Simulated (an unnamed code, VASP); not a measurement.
## One calculation of AlN, two programs

```
CELL_PARAMETERS angstrom
-1.63784 2.83682 0.00000
0.00000 0.00000 4.10063
4.91352 2.83682 0.00000
ATOMIC_POSITIONS crystal
Al 0.60713 0.75000 0.27809
Al 0.00000 0.75000 0.66667
Al 0.00000 0.25000 0.33333
Al 0.50000 0.25000 0.83333
N 0.50000 0.25000 0.16667
N 0.00000 0.25000 0.66667
N 0.00000 0.75000 0.33333
N 0.50000 0.75000 0.83333
```

Alike in both runs: task single point; functional LDA; k mesh 8 × 6 × 4; occupations gaussian, width 0.05 eV; no spin polarisation.

|  | VASP | unnamed code |
| --- | --- | --- |
| version | VASP 6.6.1 | unnamed code |
| potentials or method | VASP PAW LDA potentials, release 64 (Al, N), cutoff 520 eV | scalar-relativistic, plane waves, PAW |
| valence electrons in the cell | 32 | 32 |

VASP gave:

```
gap on the k mesh at the Fermi level (eV) : 2.40
least direct gap on the mesh (eV)         : 2.40
rms of the force components (eV/Å)        : 9.928
```

Problem. What did the unnamed code give for the same quantities?

Solution. gap on the k mesh at the Fermi level (eV): 2.41; least direct gap on the mesh (eV): 2.41; rms of the force components (eV/Å): 10.007.

LDA's correlation is that of Perdew and Zunger in VASP and of Perdew and Wang (1992) in the unnamed code. Atom by atom the forces differ by 0.081 eV/Å (rms over components).

Cost of the runs:

- unnamed code: 12 s of wall time on 2 threads of an Arm Neoverse N1, started by `dft run input.yaml --threads 2 --pin off --max-ram 4096MiB --backend cpu --events-out ev --progress --plain --runs-dir out`.

Each time is that of a single run on a shared host, so it is rough. A time includes anything else that the run computed. The unnamed code was a development build. These times show the scale of the cost.
